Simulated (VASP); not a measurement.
# Pb (Fm-3m) in VASP: a series of runs

Runs on Pb. Level: PBE. Tasks: single point.

All numbers are computed with VASP 6.6.1; they aren't measurements. Logs are shortened: lines on timing, memory, paths and dates and some standing lists are left out, and cuts for length are marked.

## 1. The cell of the first run

The structure is cubic, space group Fm-3m (No. 225). Conventional cell: a = 5.042 Å, b = 5.042 Å, c = 5.042 Å, α = 90.00°, β = 90.00°, γ = 90.00°. Pb (site symmetry m-3m) has 12 Pb at 3.57 Å within 4.7 Å.

## 2. Single point, PBE, non-collinear spin, zero start, spin-orbit coupling

INCAR

```
SYSTEM = Pb
PREC = Accurate ; ENCUT = 500
EDIFF = 1E-6 ; ISMEAR = 0
SIGMA = 0.05 ; LREAL = .False.
LASPH = .True. ; NELM = 200
ALGO = Normal ; ISIF = 2
LWAVE = .False. ; LCHARG = .False.
MAGMOM = 0 0 0 ; LORBIT = 11
LSORBIT = .True. ; GGA_COMPAT = .False.
LORBMOM = .True. ; GGA = PE
NBANDS = 25
```

KPOINTS

```
Automatic mesh
0
Gamma
  14 14 14
  0 0 0
```

POSCAR

```
Pb
1.0
    0.0000000000      2.5212292213      2.5212292213
    2.5212292213      0.0000000000      2.5212292213
    2.5212292213      2.5212292213      0.0000000000
Pb
1
Direct
    0.0000000000      0.0000000000      0.0000000000
```

Potentials or basis: VASP PAW PBE potentials, release 64 (Pb_d).

Launch:

```
$ cat potpaw_PBE.64/Pb_d/POTCAR > POTCAR
$ mpirun -np 1 vasp_ncl > vasp.out
```

OUTCAR:

```text
SYSTEM = Pb
   PREC = Accurate
   ENCUT = 500
   EDIFF = 1E-6
   ISMEAR = 0
   LREAL = .False.
   LASPH = .True.
   NELM = 200
   ISIF = 2
   LORBIT = 11
   LSORBIT = .True.
   GGA = PE

 ion  position               nearest neighbor table
   1  0.000  0.000  0.000-

  LATTYP: Found a face centered cubic cell.
 ALAT       =     5.0424584426

  Lattice vectors:

 A1 = (   0.0000000000,   2.5212292213,   2.5212292213)
 A2 = (   2.5212292213,   0.0000000000,   2.5212292213)
 A3 = (   2.5212292213,   2.5212292213,   0.0000000000)

Analysis of symmetry for initial positions (statically):
=====================================================================
 Subroutine PRICEL returns:
 Original cell was already a primitive cell.

 Routine SETGRP: Setting up the symmetry group for a
 face centered cubic supercell.

 Subroutine GETGRP returns: Found 48 space group operations
 (whereof 48 operations were pure point group operations)
 out of a pool of 48 trial point group operations.

The static configuration has the point symmetry O_h .

Analysis of symmetry for dynamics (positions and initial velocities):
=====================================================================
 Subroutine PRICEL returns:
 Original cell was already a primitive cell.

 Routine SETGRP: Setting up the symmetry group for a
 face centered cubic supercell.

 Subroutine GETGRP returns: Found 48 space group operations
 (whereof 48 operations were pure point group operations)
 out of a pool of 48 trial point group operations.

The dynamic configuration has the point symmetry O_h .

Analysis of structural, dynamic, and magnetic symmetry:
=====================================================================
 Subroutine PRICEL returns:
 Original cell was already a primitive cell.

 Routine SETGRP: Setting up the symmetry group for a
 face centered cubic supercell.

 Subroutine GETGRP returns: Found 48 space group operations
 (whereof 48 operations were pure point group operations)
 out of a pool of 48 trial point group operations.

The overall configuration has the point symmetry O_h .

 Subroutine INISYM returns: Found 48 space group operations
 (whereof 48 operations are pure point group operations),
 and found     1 'primitive' translations

----------------------------------------------------------------------------------------

                                     Primitive cell

  volume of cell :      32.0529

  direct lattice vectors                    reciprocal lattice vectors
     0.000000000  2.521229221  2.521229221    -0.198315963  0.198315963  0.198315963
     2.521229221  0.000000000  2.521229221     0.198315963 -0.198315963  0.198315963
     2.521229221  2.521229221  0.000000000     0.198315963  0.198315963 -0.198315963

  length of vectors
     3.565556559  3.565556559  3.565556559     0.343493323  0.343493323  0.343493323

  position of ions in fractional coordinates (direct lattice)
     0.000000000  0.000000000  0.000000000

  ion indices of the primitive-cell ions
   primitive index   ion index
                 1           1

----------------------------------------------------------------------------------------

 KPOINTS: Automatic mesh

Automatic generation of k-mesh.
 Grid dimensions read from file:
 generate k-points for:   14   14   14

 Generating k-lattice:

  Cartesian coordinates                     Fractional coordinates (reciprocal lattice)
    -0.014165426  0.014165426  0.014165426     0.071428571  0.000000000  0.000000000
     0.014165426 -0.014165426  0.014165426     0.000000000  0.071428571  0.000000000
     0.014165426  0.014165426 -0.014165426     0.000000000  0.000000000  0.071428571

  Length of vectors
     0.024535237  0.024535237  0.024535237

  Shift w.r.t. Gamma in fractional coordinates (k-lattice)
[... 48 lines left out ...]
   LSORBIT =      T    spin-orbit coupling
   LASPH  =      T    aspherical Exc in radial PAW
   ENCUT  =  500.0 eV  36.75 Ry    6.06 a.u.   6.50  6.50  6.50*2*pi/ulx,y,z
   NELM   =    200;   NELMIN=  2; NELMDL= -5     # of ELM steps
   EDIFF  = 0.1E-05   stopping-criterion for ELM
   LREAL  =      F    real-space projection
   EDIFFG = 0.1E-04   stopping-criterion for IOM
   NSW    =      0    number of steps for IOM
   IBRION =     -1    ionic relax: 0-MD 1-quasi-New 2-CG
   NFREE  =      0    steps in history (QN), initial steepest desc. (CG)
   ISIF   =      2    stress and relaxation
   ISYM   =      2    0-nonsym 1-usesym 2-fastsym
   POTIM  = 0.5000    time-step for ionic-motion
   TEBEG  =    0.0;   TEEND  =   0.0 temperature during run
   PSTRESS=    0.0 pullay stress
   NELECT =      14.0000    total number of electrons
   NUPDOWN=      -1.0000    fix difference up-down
   EMIN   =  10.00;   EMAX   =-10.00  energy-range for DOS
   EFERMI =   0.00;   METHOD = LEGACY
   ISMEAR =     0;   SIGMA  =   0.05  broadening in eV -4-tet -1-fermi 0-gaus
   EFERMI_NEDOS =   21; number of points for ismear=-14 and -15
   IALGO  =     38    algorithm
   IMIX   =      4    mixing-type and parameters
     AMIX     =   0.40;   BMIX     =  1.00
     AMIX_MAG =   1.60;   BMIX_MAG =  1.00
  volume/ion in A,a.u.               =      32.05       216.30
  Fermi-wavevector in a.u.,A,eV,Ry     =   1.242115  2.347257 20.991748  1.542850
  Thomas-Fermi vector in A             =   2.376484
   LORBIT       =     11    0 simple, 1 ext, 2 COOP (PROOUT), +10 PAW based schemes
   GGA     = PE    functional components
   LHFCALC =     F    Hartree Fock is set to
   AEXX    =    0.0000 exact exchange contribution
   IVDW    =     0    specifies the selected vdW correction
   LEPSILON=     F    determine dielectric tensor
   LRPA    =     F    only Hartree local field effects (RPA)
 Gauss-broadening in eV      SIGMA  =   0.05
  energy-cutoff  :      500.00
  volume of cell :       32.05
 maximum number of plane-waves:      1738
 NGX is ok and might be reduce to    28

 number of electron      14.0000000 magnetization       0.0000000      0.0000000      0.0000000

 number of electron      14.0000003 magnetization       0.0000000     -0.0000000     -0.0000000

 number of electron      14.0000003 magnetization      -0.0000000      0.0000000      0.0000000

 Free energy of the ion-electron system (eV)
  ---------------------------------------------------
  ext. energy  EPLUGINS =         0.00000000
  ---------------------------------------------------
  free energy    TOTEN  =        -4.10999404 eV

  energy without entropy =       -4.10959986  energy(sigma->0) =       -4.10979695

 E-fermi :   6.5920     XC(G=0):  -9.8984

 val. band max:        6.5648316939   @ k =  -0.4286   0.3571   0.0714
 cond. band min:       6.7145960925   @ k =  -0.2857   0.2857   0.0714
 fundamental gap:      0.1497643986
 Fermi energy:         6.5920031172

 k-point     1 :       0.0000    0.0000    0.0000
  band No.  band energies     occupation
      1     -11.7665      1.00000
      2     -11.7665      1.00000
      3     -11.7665      1.00000
      4     -11.7665      1.00000
      5      -9.2742      1.00000
      6      -9.2742      1.00000
[... 661 lines left out ...]
     24      19.7828      0.00000
     25      20.8062      0.00000

 [... further k-points ...]

------------------------ aborting loop because EDIFF is reached ----------------------------------------

  FORCE on cell =-STRESS in cart. coord.  units (eV):
  Direction    XX          YY          ZZ          XY          YZ          ZX
  --------------------------------------------------------------------------------------
  -------------------------------------------------------------------------------------
  Total        0.0076867      0.0076867      0.0076867      0.0000000      0.0000000     -0.0000000
  in kB        0.3842252      0.3842252      0.3842252      0.0000000      0.0000000     -0.0000000
  external PRESSURE =       0.3842252 kB  Pullay stress =       0.0000000 kB

 VOLUME and BASIS-vectors are now :
 -----------------------------------------------------------------------------
  energy-cutoff  :      500.00
  volume of cell :       32.05
      direct lattice vectors                 reciprocal lattice vectors
     0.000000000  2.521229221  2.521229221    -0.198315963  0.198315963  0.198315963
     2.521229221  0.000000000  2.521229221     0.198315963 -0.198315963  0.198315963
     2.521229221  2.521229221  0.000000000     0.198315963  0.198315963 -0.198315963

 POSITION                                       TOTAL-FORCE (eV/Angst)
 -----------------------------------------------------------------------------------
      0.00000      0.00000      0.00000         0.000000     -0.000000      0.000000
 -----------------------------------------------------------------------------------
    total drift:                               -0.000000      0.000000     -0.000000

  FREE ENERGIE OF THE ION-ELECTRON SYSTEM (eV)
  ---------------------------------------------------
  free  energy   TOTEN  =        -4.1099940434 eV

  energy  without entropy=       -4.1095998572  energy(sigma->0) =       -4.10979695

 orbital moment (x)

 # of ion     p       d       tot
 ----------------------------------------
  1         0.000   0.000   0.000
 ----------------------------------------
            0.000   0.000   0.000

 orbital moment (y)

 # of ion     p       d       tot
 ----------------------------------------
  1        -0.000  -0.000  -0.000
 ----------------------------------------
           -0.000  -0.000  -0.000

 orbital moment (z)

 # of ion     p       d       tot
 ----------------------------------------
  1         0.000  -0.000  -0.000
 ----------------------------------------
            0.000  -0.000  -0.000

 Spin-Orbit-Coupling matrix elements

 Ion:    1  E_soc:     -1.1399984
 l=   1
     0.0000000    -0.1225585    -0.1225585
    -0.1225585     0.0000000    -0.1225585
    -0.1225585    -0.1225585     0.0000000
 l=   2
     0.0000000    -0.0135621     0.0000000    -0.0135621    -0.0538791
    -0.0135621     0.0000000    -0.0404093    -0.0135621    -0.0134698
     0.0000000    -0.0404093     0.0000000    -0.0404093     0.0000000
    -0.0135621    -0.0135621    -0.0404093     0.0000000    -0.0134698
    -0.0538791    -0.0134698     0.0000000    -0.0134698     0.0000000
 l=   3
     0.0000000     0.0000000     0.0000000     0.0000000     0.0000000     0.0000000     0.0000000
     0.0000000     0.0000000     0.0000000     0.0000000     0.0000000     0.0000000     0.0000000
     0.0000000     0.0000000     0.0000000     0.0000000     0.0000000     0.0000000     0.0000000
     0.0000000     0.0000000     0.0000000     0.0000000     0.0000000     0.0000000     0.0000000
     0.0000000     0.0000000     0.0000000     0.0000000     0.0000000     0.0000000     0.0000000
     0.0000000     0.0000000     0.0000000     0.0000000     0.0000000     0.0000000     0.0000000
     0.0000000     0.0000000     0.0000000     0.0000000     0.0000000     0.0000000     0.0000000

 total charge

# of ion       s       p       d       tot
------------------------------------------
    1        1.399   0.737   9.808  11.945

 magnetization (x)

# of ion       s       p       d       tot
------------------------------------------
    1       -0.000   0.000   0.000  -0.000

 magnetization (y)

# of ion       s       p       d       tot
------------------------------------------
    1       -0.000   0.000   0.000  -0.000

 magnetization (z)

# of ion       s       p       d       tot
------------------------------------------
    1        0.000   0.000   0.000   0.000
```

Run time: 3.1 min. Hardware: 1 thread of Oxide Virtual Turin-like, shared host; peak memory 0.28 GiB.

Results:

| Item | Value |
| --- | --- |
| Free energy | -4.1100 eV |
| Pressure | 0.0 GPa |
| Net moment | 0.00 μB per cell |
| Valence electrons inside the program's atomic spheres | Pb 11.95 |

Moments on the atoms (μB; x, y, z):
```
Pb  0.00 0.00 0.00
```

## 3. Single point, PBE, non-collinear spin, zero start, spin-orbit coupling

INCAR

```
PREC     = Accurate       # precision mode
ENCUT    = 500            # plane-wave cutoff, eV
EDIFF    = 1E-6           # SCF threshold, eV
ISMEAR   = 0              # smearing method
SIGMA    = 0.05           # smearing width, eV
LREAL    = False          # projectors in reciprocal space
LASPH    = True           # aspherical terms in the spheres
NELM     = 200            # most SCF steps
ALGO     = Normal         # electronic algorithm
ISIF     = 2              # what is computed and relaxed
LWAVE    = False          # write WAVECAR
LCHARG   = True           # write CHGCAR
MAGMOM   = 0 0 0          # initial moments
LORBIT   = 11             # projections on sites
LSORBIT  = True           # spin-orbit coupling
GGA_COMPAT= False        
LORBMOM  = True         
GGA      = PE             # functional
LVHAR    = True         
NBANDS   = 25             # bands
```

KPOINTS

```
regular mesh
0
Gamma
  14 14 14
```

POSCAR is that of step 2.

Potentials or basis: VASP PAW PBE potentials, release 64 (Pb_d).

Launch:

```
$ cat potpaw_PBE.64/Pb_d/POTCAR > POTCAR
$ mpirun -np 1 vasp_ncl > vasp.out
```

OUTCAR:

```text
PREC = Accurate
   ENCUT = 500
   EDIFF = 1E-6
   ISMEAR = 0
   LREAL = False
   LASPH = True
   NELM = 200
   ISIF = 2
   LORBIT = 11
   LSORBIT = True
   GGA = PE

 ion  position               nearest neighbor table
   1  0.000  0.000  0.000-

  LATTYP: Found a face centered cubic cell.
 ALAT       =     5.0424584426

  Lattice vectors:

 A1 = (   0.0000000000,   2.5212292213,   2.5212292213)
 A2 = (   2.5212292213,   0.0000000000,   2.5212292213)
 A3 = (   2.5212292213,   2.5212292213,   0.0000000000)

Analysis of symmetry for initial positions (statically):
=====================================================================
 Subroutine PRICEL returns:
 Original cell was already a primitive cell.

 Routine SETGRP: Setting up the symmetry group for a
 face centered cubic supercell.

 Subroutine GETGRP returns: Found 48 space group operations
 (whereof 48 operations were pure point group operations)
 out of a pool of 48 trial point group operations.

The static configuration has the point symmetry O_h .

Analysis of symmetry for dynamics (positions and initial velocities):
=====================================================================
 Subroutine PRICEL returns:
 Original cell was already a primitive cell.

 Routine SETGRP: Setting up the symmetry group for a
 face centered cubic supercell.

 Subroutine GETGRP returns: Found 48 space group operations
 (whereof 48 operations were pure point group operations)
 out of a pool of 48 trial point group operations.

The dynamic configuration has the point symmetry O_h .

Analysis of structural, dynamic, and magnetic symmetry:
=====================================================================
 Subroutine PRICEL returns:
[... 845 lines left out ...]
  -------------------------------------------------------------------------------------
  Total        0.0076867      0.0076867      0.0076867      0.0000000      0.0000000     -0.0000000
  in kB        0.3842252      0.3842252      0.3842252      0.0000000      0.0000000     -0.0000000
  external PRESSURE =       0.3842252 kB  Pullay stress =       0.0000000 kB

 VOLUME and BASIS-vectors are now :
 -----------------------------------------------------------------------------
  energy-cutoff  :      500.00
  volume of cell :       32.05
      direct lattice vectors                 reciprocal lattice vectors
     0.000000000  2.521229221  2.521229221    -0.198315963  0.198315963  0.198315963
     2.521229221  0.000000000  2.521229221     0.198315963 -0.198315963  0.198315963
     2.521229221  2.521229221  0.000000000     0.198315963  0.198315963 -0.198315963

 POSITION                                       TOTAL-FORCE (eV/Angst)
 -----------------------------------------------------------------------------------
      0.00000      0.00000      0.00000         0.000000     -0.000000      0.000000
 -----------------------------------------------------------------------------------
    total drift:                               -0.000000      0.000000     -0.000000

  FREE ENERGIE OF THE ION-ELECTRON SYSTEM (eV)
  ---------------------------------------------------
  free  energy   TOTEN  =        -4.1099940434 eV

  energy  without entropy=       -4.1095998572  energy(sigma->0) =       -4.10979695

 orbital moment (x)

 # of ion     p       d       tot
 ----------------------------------------
  1         0.000   0.000   0.000
 ----------------------------------------
            0.000   0.000   0.000

 orbital moment (y)

 # of ion     p       d       tot
 ----------------------------------------
  1        -0.000  -0.000  -0.000
 ----------------------------------------
           -0.000  -0.000  -0.000

 orbital moment (z)

 # of ion     p       d       tot
 ----------------------------------------
  1         0.000  -0.000  -0.000
 ----------------------------------------
            0.000  -0.000  -0.000

 Spin-Orbit-Coupling matrix elements

 Ion:    1  E_soc:     -1.1399984
 l=   1
     0.0000000    -0.1225585    -0.1225585
    -0.1225585     0.0000000    -0.1225585
    -0.1225585    -0.1225585     0.0000000
 l=   2
     0.0000000    -0.0135621     0.0000000    -0.0135621    -0.0538791
    -0.0135621     0.0000000    -0.0404093    -0.0135621    -0.0134698
     0.0000000    -0.0404093     0.0000000    -0.0404093     0.0000000
    -0.0135621    -0.0135621    -0.0404093     0.0000000    -0.0134698
    -0.0538791    -0.0134698     0.0000000    -0.0134698     0.0000000
 l=   3
     0.0000000     0.0000000     0.0000000     0.0000000     0.0000000     0.0000000     0.0000000
     0.0000000     0.0000000     0.0000000     0.0000000     0.0000000     0.0000000     0.0000000
     0.0000000     0.0000000     0.0000000     0.0000000     0.0000000     0.0000000     0.0000000
     0.0000000     0.0000000     0.0000000     0.0000000     0.0000000     0.0000000     0.0000000
     0.0000000     0.0000000     0.0000000     0.0000000     0.0000000     0.0000000     0.0000000
     0.0000000     0.0000000     0.0000000     0.0000000     0.0000000     0.0000000     0.0000000
     0.0000000     0.0000000     0.0000000     0.0000000     0.0000000     0.0000000     0.0000000

 total charge

# of ion       s       p       d       tot
------------------------------------------
    1        1.399   0.737   9.808  11.945

 magnetization (x)

# of ion       s       p       d       tot
------------------------------------------
    1       -0.000   0.000   0.000  -0.000

 magnetization (y)

# of ion       s       p       d       tot
------------------------------------------
    1       -0.000   0.000   0.000  -0.000

 magnetization (z)

# of ion       s       p       d       tot
------------------------------------------
    1        0.000   0.000   0.000   0.000
```

OSZICAR:

```text
N       E                     dE             d eps       ncg     rms          rms(c)
DAV:   1     0.148840540591E+03    0.14884E+03   -0.65382E+03  5232   0.129E+03
DAV:   2     0.763808973966E+01   -0.14120E+03   -0.13589E+03  5297   0.360E+02
DAV:   3    -0.369855200155E+01   -0.11337E+02   -0.11220E+02  6393   0.124E+02
DAV:   4    -0.409514776425E+01   -0.39660E+00   -0.39633E+00  6574   0.248E+01
DAV:   5    -0.411670141759E+01   -0.21554E-01   -0.21553E-01  8089   0.529E+00    0.460E-01
DAV:   6    -0.411158929380E+01    0.51121E-02   -0.92806E-03  7192   0.159E+00    0.222E-01
DAV:   7    -0.411009292419E+01    0.14964E-02   -0.27065E-03  7560   0.821E-01    0.190E-01
DAV:   8    -0.411001848037E+01    0.74444E-04   -0.11404E-04  7019   0.124E-01    0.354E-02
DAV:   9    -0.410999871057E+01    0.19770E-04   -0.69563E-05  6713   0.145E-01    0.419E-03
DAV:  10    -0.410999552871E+01    0.31819E-05   -0.94309E-07  5467   0.157E-02    0.179E-03
DAV:  11    -0.410999413673E+01    0.13920E-05   -0.19936E-07  4421   0.669E-03    0.177E-04
DAV:  12    -0.410999404341E+01    0.93322E-07   -0.46508E-08  4020   0.343E-03
   1 F= -.41099940E+01 E0= -.41097970E+01  d E =-.394186E-03  mag=     0.0000    -0.0000    -0.0000
```

stdout:

```text
POSCAR found type information on POSCAR Pb
 POSCAR found :  1 types and       1 ions
 scaLAPACK will be used
 LDA part: xc-table for (Slater+PW92), standard interpolation
 POSCAR, INCAR and KPOINTS ok, starting setup
 FFT: planning ... GRIDC
 FFT: planning ... GRID_SOFT
 FFT: planning ... GRID
 WAVECAR not read
 entering main loop
```

Run time: 3.3 min. Hardware: 1 thread of Oxide Virtual Turin-like, shared host; peak memory 0.28 GiB.

Results:

```yaml
Free_energy: -4.1100 eV
Pressure: 0.0 GPa
Net_moment: 0.00 μB per cell
Valence_electrons_inside_the_program's_atomic_spheres: Pb 11.95
```

Moments on the atoms (μB; x, y, z):
```
Pb  0.00 0.00 0.00
```
